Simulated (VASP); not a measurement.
Write the native input for VASP 6.6.1 that does the following.

| Quantity | Value |
| --- | --- |
| Task | single point |
| Functional | LDA |
| Potentials or basis | VASP PAW LDA potentials, release 64 (Cd, Se) |
| Cutoff | 500 eV |
| k mesh | 6 × 6 × 6 |
| Occupations | gaussian, width 0.1 eV |
| Spin | no spin polarisation |
| Dipole correction | no |
| Further INCAR settings | ALGO = Normal; EDIFF = 1e-06; NBANDS = 16 |

The structure of CdSe lies in POSCAR:

```
CdSe
1.0
    0.0000000000      3.0250000000      3.0250000000
    3.0250000000      0.0000000000      3.0250000000
    3.0250000000      3.0250000000      0.0000000000
Cd Se
1 1
Direct
    0.0000000000      0.0000000000      0.0000000000
    0.2500000000      0.2500000000      0.2500000000
```

These files were run (other wordings do the same):

INCAR

```
PREC = Accurate
ENCUT = 500
EDIFF = 1E-6
ISMEAR = 0
SIGMA = 0.1
LREAL = F
LASPH = T
NELM = 120
ALGO = Normal
ISIF = 2
LWAVE = F
LCHARG = T
GGA = CA
LELF = T
LVHAR = T
NBANDS = 16
GGA_COMPAT = F
```

KPOINTS

```
Automatic mesh
0
Gamma
  6 6 6
```

Potentials or basis: VASP PAW LDA potentials, release 64 (Cd, Se).

Run with:

```console
$ cat potpaw_LDA.64/Cd/POTCAR potpaw_LDA.64/Se/POTCAR > POTCAR
$ mpirun -np 1 vasp_std > vasp.out
```

It gave:

```yaml
Pressure: -0.7 GPa
Band_gap_on_the_k_mesh: 0.39 eV
```

Caveat: semilocal functionals underestimate gaps, and a narrow one can read as zero.

Wall time 7.8 s on 1 thread of Intel(R) Xeon(R) Processor (Emerald Rapids), on a shared host, peak memory 0.16 GiB.
